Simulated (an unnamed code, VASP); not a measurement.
# One calculation of Ni, two programs

File INCAR:

```
SYSTEM = Ni
ALGO = Normal
EDIFF = 1E-7
ENCUT = 520
GGA = RP
ISIF = 2
ISMEAR = -1
ISPIN = 2
LASPH = .TRUE.
LCHARG = .TRUE.
LELF = .TRUE.
LMAXMIX = 4
LORBIT = 11
LREAL = .FALSE.
LVHAR = .TRUE.
LWAVE = .FALSE.
MAGMOM = 0.612
NBANDS = 15
NELM = 150
PREC = Accurate
SIGMA = 0.05
```

File KPOINTS:

```
k-points
0
G
  18 18 18
  0 0 0
```

Contents of POSCAR:

```
Ni
1.0
   -1.3551318019      1.3551318019      1.3551318019
    1.3551318019     -1.3551318019      1.3551318019
    1.3551318019      1.3551318019     -1.3551318019
Ni
1
Direct
    0.0000000000      0.0000000000      0.0000000000
```

Input for the unnamed code:

```yaml
crystal:
  lattice:
    - [-1.3551318019, 1.3551318019, 1.3551318019]
    - [1.3551318019, -1.3551318019, 1.3551318019]
    - [1.3551318019, 1.3551318019, -1.3551318019]
  atoms:
    - { symbol: Ni, position: [0.0, 0.0, 0.0], spin: 0.612 }
hamiltonian:
  xc: rpbe
  pseudopotentials:
    kind: paw
    paw:
      Ni: "pseudopotentials/Ni.paw"
basis:
  ecutwfc: 420
  fft_grid_basis: typed
kpoints:
  mp_grid: { grid: [18, 18, 18], shift: [0, 0, 0] }
magnetization:
  spin_polarized: true
scf:
  occupations: { method: fermi_dirac, width: 0.05 }
  lower_state_search: "off"
output:
  stress: true
```

Alike in both runs: task single point; functional RPBE; k mesh 18 × 18 × 18; occupations fermi-dirac, width 0.05 eV; collinear spin.

```csv
,VASP,unnamed code
version,VASP 6.6.1,unnamed code
potentials or method,"VASP PAW PBE potentials, release 64 (Ni)","plane waves (420 eV) with PAW, scalar-relativistic"
plane-wave cutoff (eV),520,420
valence electrons in the cell,10,18
```

|  | VASP | unnamed code | unnamed code less VASP |
| --- | --- | --- | --- |
| net moment per atom (μB) | 0.52 | 0.53 | +0.006 |
| size of the moment on the site where the two differ most (μB) | 0.52 | 0.55 | +0.031 |

VASP's potentials were made for PBE, not for RPBE. Site moments also hang on the region over which each program counts them. VASP's potentials hold 10 valence electrons a cell and the unnamed code's 18, so a difference there can come from the potentials and not from the codes.

How long it took:

|  | unnamed code | VASP |
| --- | --- | --- |
| wall time | 5.2 s | not given |
| run on | 2 threads | 1 core |
| processor | Arm Neoverse V2 | Intel Xeon 8259CL |
| launch command | not recorded | `mpirun -np 1 vasp_std > vasp.out` |

Each time is that of a single run on a host shared with other jobs, which can slow it. A run may also have computed things that aren't shown. The unnamed code was a development build. These times show the scale of the cost.
